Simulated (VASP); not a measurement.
# Si5Mo2 (F-43m) in VASP: notebook

Si5Mo2 is run at these levels: PBE; tasks: single point.

Everything below comes from runs of VASP 6.6.1. Logs are shortened: lines on timing, memory, paths and dates and some standing lists are left out, and cuts for length are marked.

## Step 1: The cell of the first run

Symmetry: F-43m, No. 216, cubic system. Conventional cell: a = 8.088 Å, b = 8.088 Å, c = 8.088 Å, α = 90.00°, β = 90.00°, γ = 90.00°. Within 2.8 Å of Si (site symmetry 3m) lie 4 Si at 2.10 to 2.28 Å. Si (site symmetry -43m) has 4 Si at 2.10 Å within 2.8 Å. Mo (site symmetry -43m) has 18 Si at 3.31 to 4.04 Å and 4 Mo at 3.50 Å within 4.4 Å. Mo (site symmetry -43m) has 16 Si at 3.43 to 3.50 Å and 4 Mo at 3.50 Å within 4.5 Å.

The cell was generated, and may not be a known phase.

## Step 2: Single point, PBE

File INCAR:

```
PREC = Accurate
ENCUT = 500
EDIFF = 1E-6
ISMEAR = 0
SIGMA = 0.2
LREAL = F
LASPH = T
NELM = 120
ALGO = Normal
ISIF = 2
LWAVE = F
LCHARG = F
GGA = PE
NBANDS = 33
GGA_COMPAT = F
```

File KPOINTS:

```
regular mesh
0
Gamma
  4 4 4
```

File POSCAR:

```
Si5Mo2
1.0
    0.0000000000      4.0441320989      4.0441320989
    4.0441320989      0.0000000000      4.0441320989
    4.0441320989      4.0441320989      0.0000000000
Si Mo
5 2
Direct
    0.6501554821      0.6501554821      0.6501554821
    0.6501554821      0.6501554821      0.0495335536
    0.6501554821      0.0495335536      0.6501554821
    0.0495335536      0.6501554821      0.6501554821
    0.5000000000      0.5000000000      0.5000000000
    0.0000000000      0.0000000000      0.0000000000
    0.2500000000      0.2500000000      0.2500000000
```

Potentials or basis: VASP PAW PBE potentials, release 64 (Si, Mo_sv).

The run is started by

```sh
$ cat potpaw_PBE.64/Si/POTCAR potpaw_PBE.64/Mo_sv/POTCAR > POTCAR
$ mpirun -np 1 vasp_std > vasp.out
```

OUTCAR:

```text
PREC = Accurate
   ENCUT = 500
   EDIFF = 1E-6
   ISMEAR = 0
   LREAL = F
   LASPH = T
   NELM = 120
   ISIF = 2
   GGA = PE

 ion  position               nearest neighbor table
   1  0.650  0.650  0.650-   5 2.10   3 2.28   4 2.28   2 2.28   6 3.31   6 3.31   6 3.31
   2  0.650  0.650  0.050-   5 2.10   3 2.28   4 2.28   1 2.28   6 3.31   6 3.31   6 3.31
   3  0.650  0.050  0.650-   5 2.10   2 2.28   4 2.28   1 2.28   6 3.31   6 3.31   6 3.31
   4  0.050  0.650  0.650-   5 2.10   2 2.28   3 2.28   1 2.28   6 3.31   6 3.31   6 3.31
   5  0.500  0.500  0.500-   1 2.10   2 2.10   3 2.10   4 2.10
   6  0.000  0.000  0.000-   2 3.31   3 3.31   2 3.31   4 3.31   3 3.31   4 3.31   1 3.31   1 3.31
                             1 3.31   2 3.31   3 3.31   4 3.31
   7  0.250  0.250  0.250-

  LATTYP: Found a face centered cubic cell.
 ALAT       =     8.0882641978

  Lattice vectors:

 A1 = (   0.0000000000,   4.0441320989,   4.0441320989)
 A2 = (   4.0441320989,   0.0000000000,   4.0441320989)
 A3 = (   4.0441320989,   4.0441320989,   0.0000000000)

Analysis of symmetry for initial positions (statically):
=====================================================================
 Subroutine PRICEL returns:
 Original cell was already a primitive cell.

 Routine SETGRP: Setting up the symmetry group for a
 face centered cubic supercell.

 Subroutine GETGRP returns: Found 24 space group operations
 (whereof 24 operations were pure point group operations)
 out of a pool of 48 trial point group operations.

The static configuration has the point symmetry T_d .

Analysis of symmetry for dynamics (positions and initial velocities):
=====================================================================
 Subroutine PRICEL returns:
 Original cell was already a primitive cell.

 Routine SETGRP: Setting up the symmetry group for a
 face centered cubic supercell.

 Subroutine GETGRP returns: Found 24 space group operations
 (whereof 24 operations were pure point group operations)
 out of a pool of 48 trial point group operations.

The dynamic configuration has the point symmetry T_d .

 Subroutine INISYM returns: Found 24 space group operations
 (whereof 24 operations are pure point group operations),
 and found     1 'primitive' translations

----------------------------------------------------------------------------------------

                                     Primitive cell

  volume of cell :     132.2836

  direct lattice vectors                    reciprocal lattice vectors
     0.000000000  4.044132099  4.044132099    -0.123635922  0.123635922  0.123635922
     4.044132099  0.000000000  4.044132099     0.123635922 -0.123635922  0.123635922
     4.044132099  4.044132099  0.000000000     0.123635922  0.123635922 -0.123635922

  length of vectors
     5.719266462  5.719266462  5.719266462     0.214143698  0.214143698  0.214143698

  position of ions in fractional coordinates (direct lattice)
     0.650155482  0.650155482  0.650155482
     0.650155482  0.650155482  0.049533554
     0.650155482  0.049533554  0.650155482
     0.049533554  0.650155482  0.650155482
     0.500000000  0.500000000  0.500000000
     0.000000000  0.000000000  0.000000000
     0.250000000  0.250000000  0.250000000

  ion indices of the primitive-cell ions
   primitive index   ion index
                 1           1
                 2           2
                 3           3
                 4           4
                 5           5
                 6           6
                 7           7

----------------------------------------------------------------------------------------

 KPOINTS: regular mesh

Automatic generation of k-mesh.
 Grid dimensions read from file:
 generate k-points for:    4    4    4

 Generating k-lattice:

  Cartesian coordinates                     Fractional coordinates (reciprocal lattice)
    -0.030908980  0.030908980  0.030908980     0.250000000  0.000000000  0.000000000
     0.030908980 -0.030908980  0.030908980     0.000000000  0.250000000  0.000000000
     0.030908980  0.030908980 -0.030908980     0.000000000  0.000000000  0.250000000

  Length of vectors
     0.053535925  0.053535925  0.053535925

  Shift w.r.t. Gamma in fractional coordinates (k-lattice)
     0.000000000  0.000000000  0.000000000

 Subroutine IBZKPT returns following result:
 ===========================================

 Found      8 irreducible k-points:

 Following reciprocal coordinates:
            Coordinates               Weight
  0.000000  0.000000  0.000000      1.000000
  0.250000  0.000000  0.000000      8.000000
  0.500000  0.000000  0.000000      4.000000
  0.250000  0.250000  0.000000      6.000000
  0.500000  0.250000  0.000000     24.000000
 -0.250000  0.250000  0.000000     12.000000
  0.500000  0.500000  0.000000      3.000000
 -0.250000  0.500000  0.250000      6.000000
   k-points           NKPTS =      8   k-points in BZ     NKDIM =      8   number of bands    NBANDS=     33
   number of dos      NEDOS =    301   number of ions     NIONS =      7
   total plane-waves  NPLWV =  74088
   dimension x,y,z NGX =    42 NGY =   42 NGZ =   42
   dimension x,y,z NGXF=    84 NGYF=   84 NGZF=   84
   ions per type =               5   2
   NGX,Y,Z   is equivalent  to a cutoff of  12.21, 12.21, 12.21 a.u.
   NGXF,Y,Z  is equivalent  to a cutoff of  24.42, 24.42, 24.42 a.u.
 SYSTEM =  unknown system
   PREC   = accura    normal or accurate (medium, high low for compatibility)
   ISTART =      0    job   : 0-new  1-cont  2-samecut
   ICHARG =      2    charge: 1-file 2-atom 10-const
   ISPIN  =      1    spin polarized calculation?
   LNONCOLLINEAR =      F non collinear calculations
   LSORBIT =      F    spin-orbit coupling
   LASPH  =      T    aspherical Exc in radial PAW
   ENCUT  =  500.0 eV  36.75 Ry    6.06 a.u.  10.43 10.43 10.43*2*pi/ulx,y,z
   NELM   =    120;   NELMIN=  2; NELMDL= -5     # of ELM steps
   EDIFF  = 0.1E-05   stopping-criterion for ELM
   LREAL  =      F    real-space projection
   EDIFFG = 0.1E-04   stopping-criterion for IOM
   NSW    =      0    number of steps for IOM
   IBRION =     -1    ionic relax: 0-MD 1-quasi-New 2-CG
   NFREE  =      0    steps in history (QN), initial steepest desc. (CG)
   ISIF   =      2    stress and relaxation
   ISYM   =      2    0-nonsym 1-usesym 2-fastsym
   POTIM  = 0.5000    time-step for ionic-motion
   TEBEG  =    0.0;   TEEND  =   0.0 temperature during run
   PSTRESS=    0.0 pullay stress
   NELECT =      48.0000    total number of electrons
   NUPDOWN=      -1.0000    fix difference up-down
   EMIN   =  10.00;   EMAX   =-10.00  energy-range for DOS
   EFERMI =   0.00;   METHOD = LEGACY
   ISMEAR =     0;   SIGMA  =   0.20  broadening in eV -4-tet -1-fermi 0-gaus
   EFERMI_NEDOS =   21; number of points for ismear=-14 and -15
   IALGO  =     38    algorithm
   IMIX   =      4    mixing-type and parameters
     AMIX     =   0.40;   BMIX     =  1.00
     AMIX_MAG =   1.60;   BMIX_MAG =  1.00
  volume/ion in A,a.u.               =      18.90       127.53
  Fermi-wavevector in a.u.,A,eV,Ry     =   1.167669  2.206575 18.550889  1.363452
  Thomas-Fermi vector in A             =   2.304166
   LORBIT       =      0    0 simple, 1 ext, 2 COOP (PROOUT), +10 PAW based schemes
   GGA     = PE    functional components
   LHFCALC =     F    Hartree Fock is set to
   AEXX    =    0.0000 exact exchange contribution
   IVDW    =     0    specifies the selected vdW correction
   LEPSILON=     F    determine dielectric tensor
   LRPA    =     F    only Hartree local field effects (RPA)
 non-spin polarized calculation
 Gauss-broadening in eV      SIGMA  =   0.20
  energy-cutoff  :      500.00
  volume of cell :      132.28
 maximum number of plane-waves:      3383
 NGX is ok and might be reduce to    42

 number of electron      48.0000002 magnetization

 Free energy of the ion-electron system (eV)
  ---------------------------------------------------
  ext. energy  EPLUGINS =         0.00000000
  ---------------------------------------------------
  free energy    TOTEN  =       -37.33936317 eV

  energy without entropy =      -37.13792688  energy(sigma->0) =      -37.23864502

 E-fermi :   7.6659     XC(G=0): -10.5633

 val. band max:        7.6614604970   @ k =   0.5000   0.5000   0.0000
 cond. band min:       7.7122260993   @ k =   0.2500   0.2500   0.0000
 fundamental gap:      0.0507656023
 Fermi energy:         7.6659292600

 k-point     1 :       0.0000    0.0000    0.0000
  band No.  band energies     occupation
      1     -53.5415      2.00000
      2     -53.4947      2.00000
      3     -27.5780      2.00000
      4     -27.5780      2.00000
      5     -27.5780      2.00000
      6     -27.5168      2.00000
[... 25 lines left out ...]
     32       9.4636      0.00000
     33      12.0243      0.00000

 k-point     2 :       0.2500    0.0000    0.0000
  band No.  band energies     occupation
      1     -53.5413      2.00000
      2     -53.4949      2.00000
      3     -27.5792      2.00000
      4     -27.5792      2.00000
      5     -27.5772      2.00000
      6     -27.5178      2.00000
[... 25 lines left out ...]
     32      10.3285      0.00000
     33      10.3285      0.00000
[... 178 lines left out ...]
     32      10.3228      0.00000
     33      10.5826      0.00000

 k-point     8 :      -0.2500    0.5000    0.2500
  band No.  band energies     occupation
      1     -53.5411      2.00000
      2     -53.4951      2.00000
      3     -27.5830      2.00000
      4     -27.5829      2.00000
      5     -27.5708      2.00000
      6     -27.5242      2.00000
[... 25 lines left out ...]
     32      10.7231      0.00000
     33      10.8900      0.00000

------------------------ aborting loop because EDIFF is reached ----------------------------------------

  FORCE on cell =-STRESS in cart. coord.  units (eV):
  Direction    XX          YY          ZZ          XY          YZ          ZX
  --------------------------------------------------------------------------------------
  -------------------------------------------------------------------------------------
  Total       -0.0963393     -0.0963393     -0.0963393      0.0000000     -0.0000000      0.0000000
  in kB       -1.1668314     -1.1668314     -1.1668314      0.0000000     -0.0000000      0.0000000
  external PRESSURE =      -1.1668314 kB  Pullay stress =       0.0000000 kB

 VOLUME and BASIS-vectors are now :
 -----------------------------------------------------------------------------
  energy-cutoff  :      500.00
  volume of cell :      132.28
      direct lattice vectors                 reciprocal lattice vectors
     0.000000000  4.044132099  4.044132099    -0.123635922  0.123635922  0.123635922
     4.044132099  0.000000000  4.044132099     0.123635922 -0.123635922  0.123635922
     4.044132099  4.044132099  0.000000000     0.123635922  0.123635922 -0.123635922

 POSITION                                       TOTAL-FORCE (eV/Angst)
 -----------------------------------------------------------------------------------
      5.25863      5.25863      5.25863         0.027359      0.027359      0.027359
      2.82963      2.82963      5.25863        -0.027359     -0.027359      0.027359
      2.82963      5.25863      2.82963        -0.027359      0.027359     -0.027359
      5.25863      2.82963      2.82963         0.027359     -0.027359     -0.027359
      4.04413      4.04413      4.04413         0.000000      0.000000      0.000000
      0.00000      0.00000      0.00000         0.000000      0.000000      0.000000
      2.02207      2.02207      2.02207         0.000000      0.000000      0.000000
 -----------------------------------------------------------------------------------
    total drift:                               -0.000000     -0.000000     -0.000000

  FREE ENERGIE OF THE ION-ELECTRON SYSTEM (eV)
  ---------------------------------------------------
  free  energy   TOTEN  =       -37.3393631664 eV

  energy  without entropy=      -37.1379268759  energy(sigma->0) =      -37.23864502
```

Wall time 36 s (1 thread of Intel Xeon 8481C, shared host); peak memory 0.26 GiB.

What came out:

* Free energy: -37.3394 eV
* Pressure: -0.1 GPa
* Largest force: 0.047 eV/Å
* Band gap on the k mesh: zero (bands 24 and 25 overlap by 0.61 eV)

Forces in eV/Å, atoms in the order of the input:
```
Si   0.027  0.027  0.027
Si  -0.027 -0.027  0.027
Si  -0.027  0.027 -0.027
Si   0.027 -0.027 -0.027
Si   0.000  0.000  0.000
Mo   0.000  0.000  0.000
Mo   0.000  0.000  0.000
```

## Step 3: Single point, PBE

This run uses another cell than the first one, of 21.69 Å³/atom.

File INCAR:

```
  PREC = Accurate
  ENCUT = 500
  EDIFF = 1E-6
  ISMEAR = 0
  SIGMA = 0.2
  LREAL = F
  LASPH = T
  NELM = 120
  ALGO = Normal
  ISIF = 2
  LWAVE = F
  LCHARG = T
  GGA = PE
  LELF = T
  LVHAR = T
  NBANDS = 33
  GGA_COMPAT = F
```

File KPOINTS:

```
Automatic mesh
0
Gamma
  4 4 4
```

File POSCAR:

```
Si5Mo2
1.0
    0.0000000000      4.2341811017      4.2341811017
    4.2341811017      0.0000000000      4.2341811017
    4.2341811017      4.2341811017      0.0000000000
Si Mo
5 2
Direct
    0.1529640152      0.1529640152      0.1529640152
    0.1529640152      0.1529640152      0.5411079545
    0.1529640152      0.5411079545      0.1529640152
    0.5411079545      0.1529640152      0.1529640152
    0.5000000000      0.5000000000      0.5000000000
    0.7500000000      0.7500000000      0.7500000000
    0.0000000000      0.0000000000      0.0000000000
```

Potentials or basis: VASP PAW PBE potentials, release 64 (Si, Mo_sv).

The run is started by

```sh
$ cat potpaw_PBE.64/Si/POTCAR potpaw_PBE.64/Mo_sv/POTCAR > POTCAR
$ mpirun -np 1 vasp_std > vasp.out
```

Run time: 44 s. Hardware: 1 thread of Intel Xeon 8481C, shared host; peak memory 0.32 GiB.

Results (log left out):

```
Free energy            : -38.1174 eV
Pressure               : -0.1 GPa
Largest force          : 0.039 eV/Å
Band gap on the k mesh : zero (bands 24 and 25 overlap by 0.49 eV)
```

Forces in eV/Å, atoms in the order of the input:
```
Si  -0.023 -0.023 -0.023
Si   0.023  0.023 -0.023
Si   0.023 -0.023  0.023
Si  -0.023  0.023  0.023
Si   0.000  0.000  0.000
Mo   0.000  0.000  0.000
Mo   0.000  0.000  0.000
```

Levels at points of the mesh, in eV from the Fermi level:
```
           k point  band 22  band 23  band 24  band 25  band 26  band 27
(0.00, 0.00, 0.00)    -0.82     0.36     0.36     0.64     0.64     0.64
(0.50, 0.00, 0.00)    -0.24    -0.12    -0.12     0.25     0.35     0.35
(0.50, 0.50, 0.00)    -0.58    -0.16    -0.08     0.32     0.32     0.40
```

The gap in the log of VASP goes by the Fermi energy; the results here count the filled bands.